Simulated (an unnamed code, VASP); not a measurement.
One calculation of Ti, two programs

```
Ti
1.0
     0.00000    2.55717    4.72308
     1.43126    0.00000    4.72308
     1.43126    2.55717    0.00000
Ti
2
Direct
  0.75000 0.75000 0.75000
  0.50000 0.50000 0.50000
```

Alike in both runs: functional PBE; k mesh 22 × 22 × 22; occupations gaussian, width 0.1 eV; no spin polarisation.

The unnamed code relaxed the structure, and its values are those at the end. VASP's run is a single point on that final structure, the one shown.

|  | VASP | unnamed code |
| --- | --- | --- |
| version | VASP 6.6.1 | unnamed code |
| potentials or method | VASP PAW PBE potentials, release 64 (Ti_sv) | scalar-relativistic, plane waves, PAW |
| plane-wave cutoff (eV) | 500 | 420 |
| valence electrons in the cell | 24 | 24 |

VASP gave:

| Item | Value |
| --- | --- |
| gap on the k mesh at the Fermi level (eV) | none |
| pressure (GPa) | -0.3 |

Question: What did the unnamed code give for the same quantities?

Answer: gap on the k mesh at the Fermi level (eV): none; pressure (GPa): 0.0.

A gap of «none» marks a metal or a gap that the smearing closes.
